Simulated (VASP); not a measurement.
A run of VASP 6.6.1:

File INCAR:

```
SYSTEM = TaN
PREC = Accurate
ENCUT = 520
EDIFF = 1E-7
ISMEAR = 0
SIGMA = 0.15
LREAL = .FALSE.
LASPH = .TRUE.
NELM = 80
ALGO = Normal
ISIF = 2
LWAVE = .FALSE.
LCHARG = .FALSE.
GGA = PS
NBANDS = 24
```

Contents of KPOINTS:

```
regular mesh
0
G
  18 18 8
  0 0 0
```

The input POSCAR:

```
TaN
1.0
    3.1144579936      0.0000000000      0.0000000000
   -1.5572289968      2.6971997415      0.0000000000
    0.0000000000      0.0000000000      6.8106967404
Ta N
2 2
Direct
    0.3333333333      0.6666666667      0.0301041378
    0.6666666667      0.3333333333      0.5301041378
    0.3333333333      0.6666666667      0.3548958622
    0.6666666667      0.3333333333      0.8548958622
```

Potentials or basis: VASP PAW PBE potentials, release 64 (Ta_pv, N).

Command:

```bash
$ cat potpaw_PBE.64/Ta_pv/POTCAR potpaw_PBE.64/N/POTCAR > POTCAR
$ mpirun -np 1 vasp_std > vasp.out
```

Hardware: 1 thread of Intel(R) Xeon(R) 6975P-C (Granite Rapids) (shared host).

Problem. How long does it take, and how much memory?

Solution. It took 87 s on 1 thread of Intel(R) Xeon(R) 6975P-C (Granite Rapids), on a shared host, peak memory 0.34 GiB. Counts: scf iterations 13, k points 185.
